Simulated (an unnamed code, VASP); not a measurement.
**O in VASP and in the unnamed code**

Contents of POSCAR:

```
O
1.0
    4.0422515653      0.0000000000     -0.0511313397
    0.0000000000      4.0261632083      0.0000000000
   -1.0645947909      0.0000000000      2.7914438857
O
4
Direct
    0.3398634887      0.6842025571      0.6702336616
    0.6601365113      0.6842025571      0.8297663384
    0.6601365113      0.3157974429      0.3297663384
    0.3398634887      0.3157974429      0.1702336616
```

Contents of INCAR.step1:

```
PREC = Accurate
ENCUT = 520
EDIFF = 1E-5
ISMEAR = 0
SIGMA = 0.01
LREAL = F
LASPH = T
NELM = 60
ALGO = Normal
ISIF = 2
LWAVE = T
LCHARG = F
NBANDS = 20
GGA = PE
```

The input INCAR.step2:

```
PREC = Accurate
ENCUT = 520
EDIFF = 1E-6
ISMEAR = 0
SIGMA = 0.01
LREAL = F
LASPH = T
NELM = 60
ALGO = Normal
ISIF = 2
LWAVE = F
LCHARG = F
GGA = PE
LHFCALC = T
AEXX = 0.3
HFSCREEN = 0.1
PRECFOCK = Normal
NBANDS = 20
ISTART = 1
```

The input KPOINTS:

```
regular mesh
0
Gamma
  4 4 4
```

Input for the unnamed code:

```yaml
crystal:
  lattice:
    - [4.0422515653, 0.0, -0.0511313397]
    - [0.0, 4.0261632083, 0.0]
    - [-1.0645947909, 0.0, 2.7914438857]
  atoms:
    - { symbol: O, position: [0.3398634887, 0.6842025571, 0.6702336616] }
    - { symbol: O, position: [0.6601365113, 0.6842025571, 0.8297663384] }
    - { symbol: O, position: [0.6601365113, 0.3157974429, 0.3297663384] }
    - { symbol: O, position: [0.3398634887, 0.3157974429, 0.1702336616] }
kpoints:
  mp_grid: { grid: [4, 4, 4] }
hamiltonian:
  xc: { exchange: pbe, correlation: pbe, exx: { coeff: 0.3, omega: 0.1 } }
scf:
  occupations: { method: fixed }
  n_extra_bands: 5
output:
  forces: true
  stress: true
  eigenvalues: true
```

Alike in both runs: task single point; functional PBE-based screened hybrid with a share of 0.3 of exact exchange and HFSCREEN = 0.1; k mesh 4 × 4 × 4; no spin polarisation.

|  | VASP | unnamed code |
| --- | --- | --- |
| version | VASP 6.6.1 | unnamed code |
| potentials or method | VASP PAW PBE potentials, release 64 (O) | plane waves |
| plane-wave cutoff (eV) | 520 | 420 |
| occupations | gaussian, width 0.01 eV | fixed |
| valence electrons in the cell | 24 | 24 |

The unnamed code gave:

- gap on the k mesh at the Fermi level (eV): 2.28
- pressure (GPa): -5.2
- traceless stress, the component that is largest in VASP (GPa): -5.61
- rms of the force components (eV/Å): 1.066

Problem. What did VASP give for the same quantities?

Solution. gap on the k mesh at the Fermi level (eV): 2.30; pressure (GPa): -0.9; traceless stress, the component that is largest in VASP (GPa): 1.79; rms of the force components (eV/Å): 0.274.

VASP's potentials were made for PBE, not for PBE-based screened hybrid. Atom by atom the forces differ by 0.953 eV/Å (rms over components). The unnamed code's warnings: stress exchange threshold loose, stress scf threshold loose.

The k mesh is coarse, so the values compare programs but aren't converged. Noted on VASP's run: the standard files for N, O and F lose accuracy on very short bonds; spin is off for a triplet molecule.

Cost of the runs:

- unnamed code: 9.8 s of wall time on 4 threads of an Intel Xeon Platinum 8488C (Sapphire Rapids), started by `dft run input.yaml --threads 4 --pin off --max-ram 4608MiB --backend cpu --events-out ev --progress --plain --runs-dir out`.

Each time is that of a single run on a shared host, so it is rough. A run may also have computed things that aren't shown. The unnamed code was a development build. These times show the scale of the cost.
